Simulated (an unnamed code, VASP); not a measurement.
**One calculation of GaN, two programs**

```
CELL_PARAMETERS angstrom
2.25350 -2.25350 0.00000
2.25350 0.00000 -2.25350
12.01882 7.51159 7.51159
ATOMIC_POSITIONS crystal
Ga 0.62502 0.62502 0.06247
Ga 0.40277 0.40277 0.89580
Ga 0.18057 0.18057 0.22913
Ga 0.29167 0.29167 0.56247
Ga 0.73612 0.73612 0.39580
Ga 0.84722 0.84722 0.72913
N 0.37501 0.37501 0.43747
N 0.81946 0.81946 0.27080
N 0.93056 0.93056 0.60413
N 0.04166 0.04166 0.93747
N 0.48611 0.48611 0.77080
N 0.26391 0.26391 0.10413
```

Alike in both runs: task single point; functional r2SCAN; k mesh 10 × 10 × 2; occupations gaussian, width 0.05 eV; no spin polarisation.

```csv
,VASP,unnamed code
version,VASP 6.6.1,unnamed code
potentials or method,"VASP PAW PBE potentials, release 64 (Ga_d, N), cutoff 520 eV","scalar-relativistic, plane waves, PAW"
valence electrons in the cell,108,108
```

|  | VASP | unnamed code | unnamed code less VASP |
| --- | --- | --- | --- |
| gap on the k mesh at the Fermi level (eV) | 1.72 | 1.72 | +0.002 |
| least direct gap on the mesh (eV) | 1.72 | 1.72 | +0.002 |
| pressure (GPa) | -1.8 | -2.8 | -1.02 |
| traceless stress, the component that is largest in VASP (GPa) | 0.96 | 1.01 | +0.052 |
| rms of the force components (eV/Å) | 0.189 | 0.182 | -0.0067 |

VASP's potentials were made for PBE, not for r2SCAN. Atom by atom the forces differ by 0.015 eV/Å (rms over components).

How long it took:

- unnamed code: 57 s of wall time on 2 threads of an Arm Neoverse V1, started by `dft run input.yaml --threads 2 --pin off --max-ram 5120MiB --backend cpu --events-out ev --progress --plain --runs-dir out`.

Each time is that of a single run on a shared host, so it is rough. A time includes anything else that the run computed. The unnamed code was a development build. These times show the scale of the cost.
